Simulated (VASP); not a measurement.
Here is a VASP 6.6.1 calculation.

Contents of INCAR:

```
PREC = Accurate
ENCUT = 520
EDIFF = 1E-7
ISMEAR = 0
SIGMA = 0.1
LREAL = F
LASPH = T
NELM = 100
ALGO = Normal
ISIF = 2
LWAVE = F
LCHARG = F
GGA = PE
NBANDS = 18
```

KPOINTS

```
regular mesh
0
Gamma
  8 8 8
```

File POSCAR:

```
CoSbH4
1.0
    2.4802423263     -2.8461683579      0.0000000000
    2.4802423263      2.8461683579      0.0000000000
    0.0000000000      0.0000000000      4.6766520827
Co Sb H
1 1 4
Direct
    0.5000000000      0.5000000000      0.5000000000
    0.0000000000      0.0000000000      0.5000000000
    0.3294644415      0.6705355585      0.7574562680
    0.6705355585      0.3294644415      0.7574562680
    0.3294644415      0.6705355585      0.2425437320
    0.6705355585      0.3294644415      0.2425437320
```

Potentials or basis: VASP PAW PBE potentials, release 64 (Co, Sb, H).

Run with:

```console
$ cat potpaw_PBE.64/Co/POTCAR potpaw_PBE.64/Sb/POTCAR potpaw_PBE.64/H/POTCAR > POTCAR
$ mpirun -np 1 vasp_std > vasp.out
```

(1) Predict the largest force.

(2) Estimate the pressure.

(3) Predict the band gap on the k mesh.

Results:

(1) 0.008 eV/Å.

(2) -0.4 GPa.

(3) zero (bands 9 and 10 overlap by 0.92 eV).

Caveat: spin-orbit coupling is left out, which moves the levels of the heavy elements; the run has no spin polarisation.

Timing: the PBE single point behind this (6 atoms in its input) took 2.8 min (wall time) on one MPI rank of Intel Xeon 8259CL. The host was shared, so the time is rough.
